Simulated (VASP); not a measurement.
# Mg3CdS4 (P1) in VASP: relaxation of cell and atoms with PBE

Aim: the relaxation of cell and atoms of Mg3CdS4 with PBE.

Program: VASP 6.6.1. These are calculated values, not measurements. Logs are shortened: lines on timing, memory, paths and dates and some standing lists are left out, and cuts for length are marked.

## Step 1: The cell of the first run

The typed cell holds 8 atoms: a = 5.411 Å, b = 5.235 Å, c = 6.457 Å, α = 112.73°, β = 113.43°, γ = 91.93°.

## Step 2: Relaxation of cell and atoms, PBE

The input, INCAR:

```
PREC = Accurate
ENCUT = 600
EDIFF = 1E-7
ISMEAR = 0
SIGMA = 0.1
LREAL = False
LASPH = True
NELM = 60
ALGO = Normal
ISIF = 3
LWAVE = False
LCHARG = False
GGA = PE
IBRION = 2
NSW = 80
EDIFFG = -0.025
```

The input, KPOINTS:

```
regular mesh
0
Gamma
  4 4 4
```

The input, POSCAR:

```
Mg3CdS4
1.0
    5.4104477070     -0.0895830090      0.0251551431
   -0.0895830090      5.2342194651      0.0156789903
   -2.6352296142     -2.5566095743      5.3111832208
Mg Cd S
3 1 4
Direct
    0.9618766739      1.0090324983      1.0053971312
    0.2472139218      0.7100751307      0.4975261075
    0.7756741070      0.2551086205      0.5159344315
    0.5421674934      0.5257416540      0.0284915842
    0.7277947067      0.7337906490      0.4892464345
    0.2461891935      0.2294167899      0.4585342384
   -0.0518923455      0.5268708312     -0.0153993142
    0.5509762490      0.0099638264      0.0202693870
```

Potentials or basis: VASP PAW PBE potentials, release 64 (Mg, Cd, S).

On the command line:

```
> cat potpaw_PBE.64/Mg/POTCAR potpaw_PBE.64/Cd/POTCAR potpaw_PBE.64/S/POTCAR > POTCAR
> mpirun -np 1 vasp_std > vasp.out
```

OUTCAR:

```text
PREC = Accurate
   ENCUT = 600
   EDIFF = 1E-7
   ISMEAR = 0
   LREAL = False
   LASPH = True
   NELM = 60
   ISIF = 3
   GGA = PE
   IBRION = 2
   NSW = 80
   EDIFFG = -0.025

 ion  position               nearest neighbor table
   1  0.962  0.009  0.005-   8 2.26   6 2.44   7 2.47   5 2.76   7 2.77   8 3.15   4 3.43   2 3.56
                             4 3.59   3 3.60   3 3.66
   2  0.247  0.710  0.498-   6 2.43   5 2.62   7 2.77   5 2.80   8 2.81   6 2.83   3 3.50   1 3.56
                             4 3.60   4 3.68
   3  0.776  0.255  0.516-   7 2.53   5 2.59   8 2.64   5 2.66   6 2.72   6 2.73   2 3.50   1 3.60
                             4 3.65   1 3.66
   4  0.542  0.526  0.028-   7 2.32   5 2.47   8 2.56   8 2.68   6 3.04   7 3.11   1 3.43   1 3.59
                             2 3.60   3 3.65   2 3.68
   5  0.728  0.734  0.489-   4 2.47   3 2.59   2 2.62   3 2.66   1 2.76   2 2.80
   6  0.246  0.229  0.459-   2 2.43   1 2.44   3 2.72   3 2.73   2 2.83   4 3.04
   7  0.948  0.527  0.985-   4 2.32   1 2.47   3 2.53   1 2.77   2 2.77   4 3.11
   8  0.551  0.010  0.020-   1 2.26   4 2.56   3 2.64   4 2.68   2 2.81   1 3.15

  LATTYP: Found a triclinic cell.
 ALAT       =     5.2350094895
 B/A-ratio  =     1.9012228810
 C/A-ratio  =     1.2552413989
 COS(alpha) =     0.0036264330
 COS(beta)  =     0.4074295184
 COS(gamma) =     0.8012520264

  Lattice vectors:

 A1 = (   0.0895830090,  -5.2342194651,  -0.0156789903)
 A2 = (   2.8143956322,  -7.9118293559,  -5.3425412014)
 A3 = (   2.7752180928,  -2.6461925833,   5.3363383639)

Analysis of symmetry for initial positions (statically):
=====================================================================
 Subroutine PRICEL returns:
 Original cell was already a primitive cell.

 Routine SETGRP: Setting up the symmetry group for a
 triclinic supercell.

 Subroutine GETGRP returns: Found  1 space group operations
 (whereof  1 operations were pure point group operations)
 out of a pool of  2 trial point group operations.

The static configuration has the point symmetry C_1 .

Analysis of symmetry for dynamics (positions and initial velocities):
=====================================================================
 Subroutine PRICEL returns:
 Original cell was already a primitive cell.

 Routine SETGRP: Setting up the symmetry group for a
 triclinic supercell.

 Subroutine GETGRP returns: Found  1 space group operations
 (whereof  1 operations were pure point group operations)
 out of a pool of  2 trial point group operations.

The dynamic configuration has the point symmetry C_1 .

 Subroutine INISYM returns: Found  1 space group operations
 (whereof  1 operations are pure point group operations),
 and found     1 'primitive' translations

----------------------------------------------------------------------------------------

                                     Primitive cell

  volume of cell :     150.9406

  direct lattice vectors                    reciprocal lattice vectors
     5.410447707 -0.089583009  0.025155143     0.184443321  0.002878444  0.092900120
    -0.089583009  5.234219465  0.015678990     0.002726105  0.190817915  0.093205375
    -2.635229614 -2.556609574  5.311183221    -0.000881619 -0.000576941  0.187566815

  length of vectors
     5.411247757  5.235009489  6.456729423     0.206538269  0.212382086  0.187569774

  position of ions in fractional coordinates (direct lattice)
     0.961876674  0.009032498  0.005397131
     0.247213922  0.710075131  0.497526108
     0.775674107  0.255108621  0.515934431
     0.542167493  0.525741654  0.028491584
     0.727794707  0.733790649  0.489246434
     0.246189194  0.229416790  0.458534238
     0.948107654  0.526870831  0.984600686
     0.550976249  0.009963826  0.020269387

  ion indices of the primitive-cell ions
   primitive index   ion index
                 1           1
                 2           2
                 3           3
                 4           4
                 5           5
                 6           6
                 7           7
                 8           8

----------------------------------------------------------------------------------------

 KPOINTS: regular mesh

Automatic generation of k-mesh.
 Grid dimensions read from file:
 generate k-points for:    4    4    4

 Generating k-lattice:

  Cartesian coordinates                     Fractional coordinates (reciprocal lattice)
     0.046110830  0.000719611  0.023225030     0.250000000 -0.000000000  0.000000000
     0.000681526  0.047704479  0.023301344     0.000000000  0.250000000  0.000000000
    -0.000220405 -0.000144235  0.046891704     0.000000000  0.000000000  0.250000000

  Length of vectors
     0.051634567  0.053095521  0.046892443

  Shift w.r.t. Gamma in fractional coordinates (k-lattice)
     0.000000000  0.000000000  0.000000000

 Subroutine IBZKPT returns following result:
 ===========================================

 Found     36 irreducible k-points:

 Following reciprocal coordinates:
            Coordinates               Weight
  0.000000  0.000000  0.000000      1.000000
  0.250000 -0.000000  0.000000      2.000000
  0.500000 -0.000000  0.000000      1.000000
  0.000000  0.250000  0.000000      2.000000
  0.250000  0.250000  0.000000      2.000000
  0.500000  0.250000 -0.000000      2.000000
[... 16 lines left out ...]
 -0.000000 -0.250000  0.250000      2.000000
  0.250000 -0.250000  0.250000      2.000000
 [... further k-points ...]
   k-points           NKPTS =     36   k-points in BZ     NKDIM =     36   number of bands    NBANDS=     26
   number of dos      NEDOS =    301   number of ions     NIONS =      8
   total plane-waves  NPLWV = 108864
   dimension x,y,z NGX =    48 NGY =   42 NGZ =   54
   dimension x,y,z NGXF=    96 NGYF=   84 NGZF=  108
   ions per type =               3   1   4
   NGX,Y,Z   is equivalent  to a cutoff of  14.75, 13.34, 13.90 a.u.
   NGXF,Y,Z  is equivalent  to a cutoff of  29.49, 26.68, 27.81 a.u.
 SYSTEM =  unknown system
   PREC   = accura    normal or accurate (medium, high low for compatibility)
   ISTART =      0    job   : 0-new  1-cont  2-samecut
   ICHARG =      2    charge: 1-file 2-atom 10-const
   ISPIN  =      1    spin polarized calculation?
   LNONCOLLINEAR =      F non collinear calculations
   LSORBIT =      F    spin-orbit coupling
   LASPH  =      T    aspherical Exc in radial PAW
   ENCUT  =  600.0 eV  44.10 Ry    6.64 a.u.  10.81 10.46 12.90*2*pi/ulx,y,z
   NELM   =     60;   NELMIN=  2; NELMDL= -5     # of ELM steps
   EDIFF  = 0.1E-06   stopping-criterion for ELM
   LREAL  =      F    real-space projection
   EDIFFG = -.3E-01   stopping-criterion for IOM
   NSW    =     80    number of steps for IOM
   IBRION =      2    ionic relax: 0-MD 1-quasi-New 2-CG
   NFREE  =      1    steps in history (QN), initial steepest desc. (CG)
   ISIF   =      3    stress and relaxation
   ISYM   =      2    0-nonsym 1-usesym 2-fastsym
   POTIM  = 0.5000    time-step for ionic-motion
   TEBEG  =    0.0;   TEEND  =   0.0 temperature during run
   PSTRESS=    0.0 pullay stress
   NELECT =      42.0000    total number of electrons
   NUPDOWN=      -1.0000    fix difference up-down
   EMIN   =  10.00;   EMAX   =-10.00  energy-range for DOS
   EFERMI =   0.00;   METHOD = LEGACY
   ISMEAR =     0;   SIGMA  =   0.10  broadening in eV -4-tet -1-fermi 0-gaus
   EFERMI_NEDOS =   21; number of points for ismear=-14 and -15
   IALGO  =     38    algorithm
   IMIX   =      4    mixing-type and parameters
     AMIX     =   0.40;   BMIX     =  1.00
     AMIX_MAG =   1.60;   BMIX_MAG =  1.00
  volume/ion in A,a.u.               =      18.87       127.32
  Fermi-wavevector in a.u.,A,eV,Ry     =   1.068782  2.019706 15.541875  1.142296
  Thomas-Fermi vector in A             =   2.204441
   LORBIT       =      0    0 simple, 1 ext, 2 COOP (PROOUT), +10 PAW based schemes
   GGA     = PE    functional components
   LHFCALC =     F    Hartree Fock is set to
   AEXX    =    0.0000 exact exchange contribution
   IVDW    =     0    specifies the selected vdW correction
   LEPSILON=     F    determine dielectric tensor
   LRPA    =     F    only Hartree local field effects (RPA)
 conjugate gradient relaxation of ions
 non-spin polarized calculation
 Gauss-broadening in eV      SIGMA  =   0.10
  energy-cutoff  :      600.00
  volume of cell :      150.94
 maximum number of plane-waves:      5056
 NGX is ok and might be reduce to    48
   NGX = 21   NGY = 21   NGZ = 25

--------------------------------------- Ionic step        1  -------------------------------------------

 number of electron      42.0000000 magnetization

 Free energy of the ion-electron system (eV)
  ---------------------------------------------------
  ext. energy  EPLUGINS =         0.00000000
  ---------------------------------------------------
  free energy    TOTEN  =       -29.93785050 eV

  energy without entropy =      -29.93785050  energy(sigma->0) =      -29.93785050

------------------------ aborting loop because EDIFF is reached ----------------------------------------

  FORCE on cell =-STRESS in cart. coord.  units (eV):
  Direction    XX          YY          ZZ          XY          YZ          ZX
  --------------------------------------------------------------------------------------
  -------------------------------------------------------------------------------------
  Total        7.2243448      3.3995411      2.5310177      1.2152105     -0.2444835     -0.9998638
  in kB       76.6836907     36.0848438     26.8657963     12.8990005     -2.5950995    -10.6131766
  external PRESSURE =      46.5447769 kB  Pullay stress =       0.0000000 kB
[... 107 lines left out ...]
  FREE ENERGIE OF THE ION-ELECTRON SYSTEM (eV)
  ---------------------------------------------------
  free  energy   TOTEN  =       -30.6849495677 eV

  energy  without entropy=      -30.6849495677  energy(sigma->0) =      -30.68494957

 E-fermi :   4.3300     XC(G=0):  -9.8653

 val. band max:        3.8906125651   @ k =   0.5000   0.5000   0.0000
 cond. band min:       4.9053844444   @ k =   0.0000  -0.0000   0.5000
 fundamental gap:      1.0147718794
 Fermi energy:         4.3299687830

 k-point     1 :       0.0000    0.0000    0.0000
  band No.  band energies     occupation
      1      -9.2235      2.00000
      2      -7.9374      2.00000
      3      -7.7764      2.00000
      4      -7.5425      2.00000
      5      -3.8870      2.00000
      6      -3.8707      2.00000
[... 685 lines left out ...]
     25       8.1319      0.00000
     26       9.9079      0.00000

 [... further k-points ...]

[... ionic steps 4 to 16 ...]

--------------------------------------- Ionic step       17  -------------------------------------------

 number of electron      42.0000000 magnetization

------------------------ aborting loop because EDIFF is reached ----------------------------------------

  FORCE on cell =-STRESS in cart. coord.  units (eV):
  Direction    XX          YY          ZZ          XY          YZ          ZX
  --------------------------------------------------------------------------------------
  -------------------------------------------------------------------------------------
  Total       -0.0074713      0.0782555      0.0014571      0.0456931     -0.0253548     -0.0152522
  in kB       -0.0800770      0.8387332      0.0156172      0.4897326     -0.2717496     -0.1634716
  external PRESSURE =       0.2580911 kB  Pullay stress =       0.0000000 kB
[... 69 lines left out ...]
  energy  without entropy=      -31.2246315537  energy(sigma->0) =      -31.22463155

--------------------------------------- Ionic step       19  -------------------------------------------

 number of electron      41.9999999 magnetization

 Free energy of the ion-electron system (eV)
  ---------------------------------------------------
  ext. energy  EPLUGINS =         0.00000000
  ---------------------------------------------------
  free energy    TOTEN  =       -31.22483966 eV

  energy without entropy =      -31.22483966  energy(sigma->0) =      -31.22483966

 E-fermi :   4.2218     XC(G=0):  -9.7999

 val. band max:        3.7901378738   @ k =   0.5000   0.5000   0.0000
 cond. band min:       4.7252961727   @ k =   0.0000  -0.0000   0.5000
 fundamental gap:      0.9351582989
 Fermi energy:         4.2217793189

 k-point     1 :       0.0000    0.0000    0.0000
  band No.  band energies     occupation
      1      -9.2599      2.00000
      2      -7.9948      2.00000
      3      -7.8884      2.00000
      4      -7.6432      2.00000
      5      -3.9702      2.00000
      6      -3.9696      2.00000
[... 685 lines left out ...]
     25       7.9579      0.00000
     26       9.7193      0.00000

 [... further k-points ...]

------------------------ aborting loop because EDIFF is reached ----------------------------------------

  FORCE on cell =-STRESS in cart. coord.  units (eV):
  Direction    XX          YY          ZZ          XY          YZ          ZX
  --------------------------------------------------------------------------------------
  -------------------------------------------------------------------------------------
  Total        0.0476603     -0.0110461      0.0323867     -0.0303815      0.0151343      0.0121117
  in kB        0.5108156     -0.1183903      0.3471162     -0.3256244      0.1622072      0.1298116
  external PRESSURE =       0.2465139 kB  Pullay stress =       0.0000000 kB
[... 23 lines left out ...]
  FREE ENERGIE OF THE ION-ELECTRON SYSTEM (eV)
  ---------------------------------------------------
  free  energy   TOTEN  =       -31.2248396595 eV

  energy  without entropy=      -31.2248396595  energy(sigma->0) =      -31.22483966

 reached required accuracy - stopping structural energy minimisation
```

It took 59 min on 1 thread of Oxide Virtual Turin-like, shared host; peak memory 0.42 GiB.

Results:

```
Free energy                           : -31.2248 eV
Relaxed volume                        : 18.69 Å³/atom
Relaxed cell                          : a = 5.303 Å, b = 5.306 Å, c = 6.505 Å, α = 114.10°, β = 114.08°, γ = 89.96°
Space group after relaxing (to 0.1 Å) : I4/mmm (No. 139)
Energy gained by relaxing             : 160.9 meV/atom
Ionic steps                           : 19
Pressure after relaxing               : 0.0 GPa
Largest force after relaxing          : 0.024 eV/Å
Band gap on the k mesh                : 0.94 eV (least direct gap 1.86 eV)
```

Forces in eV/Å, atoms in the order of the input:
```
Mg   0.001 -0.002 -0.002
Mg  -0.012 -0.002  0.001
Mg   0.001  0.013  0.002
Cd   0.015 -0.004  0.003
S    0.003  0.003 -0.002
S    0.003  0.009  0.012
S    0.000  0.003 -0.004
S   -0.012 -0.019 -0.010
```

Step by step:
```csv
step,energy change (eV),largest force (eV/Å),pressure (GPa),volume (Å³)
1,0.0000,3.2112,4.65,150.94
2,-0.7462,0.7717,-3.94,163.18
3,-0.7471,0.8214,-3.64,162.52
4,-1.0457,0.6246,-1.35,154.50
5,-1.1456,0.4453,1.78,147.10
6,-1.2291,0.4199,0.80,148.27
7,-1.2327,0.4947,0.62,148.58
8,-1.2608,0.2171,-0.44,150.53
9,-1.2634,0.1549,-0.84,151.35
10,-1.2742,0.1310,0.11,149.36
11,-1.2742,0.1307,0.13,149.32
12,-1.2783,0.1029,0.12,149.33
13,-1.2837,0.0923,0.10,149.35
14,-1.2854,0.0498,-0.17,149.88
15,-1.2856,0.0351,-0.26,150.06
16,-1.2865,0.0351,-0.02,149.58
17,-1.2865,0.0358,0.03,149.49
18,-1.2868,0.0266,0.03,149.49
19,-1.2870,0.0245,0.02,149.49
```

Final structure:
```xyz
8
Lattice="5.3026 0.0053 -0.0016 -0.0017 5.3062 -0.0005 -2.6504 -2.6569 5.3139" Properties=species:S:1:pos:R:3 pbc="T T T"
Mg    2.6519   -2.6488    5.3122
Mg    0.0050    2.6499    2.6562
Mg    2.6517   -0.0058    2.6554
Cd   -0.0071    0.0070    5.3112
S     2.6524    2.6508    2.7435
S     0.0008   -0.0048    2.5674
S     5.2984    2.6591   -0.0009
S     2.6536    0.0097    0.0013
```

Levels at points of the mesh, in eV from the valence-band top:
```
           k point  band 19  band 20  band 21  band 22  band 23  band 24
(0.00, 0.00, 0.00)    -0.65    -0.64    -0.64     1.22     2.48     4.34
(0.50, 0.00, 0.00)    -1.70    -1.23    -0.80     3.98     4.30     4.87
(0.00, 0.50, 0.00)    -1.70    -1.23    -0.80     3.97     4.30     4.87
(0.50, 0.50, 0.00)    -1.03    -0.60     0.00     3.77     3.78     4.86
(0.00, 0.00, 0.50)    -1.57    -1.45    -1.44     0.94     2.05     4.02
(0.50, 0.00, 0.50)    -1.70    -1.23    -0.80     3.98     4.30     4.88
(0.00, 0.50, 0.50)    -1.70    -1.23    -0.80     3.97     4.29     4.87
(0.50, 0.50, 0.50)    -1.03    -0.60     0.00     3.76     3.78     4.87
```
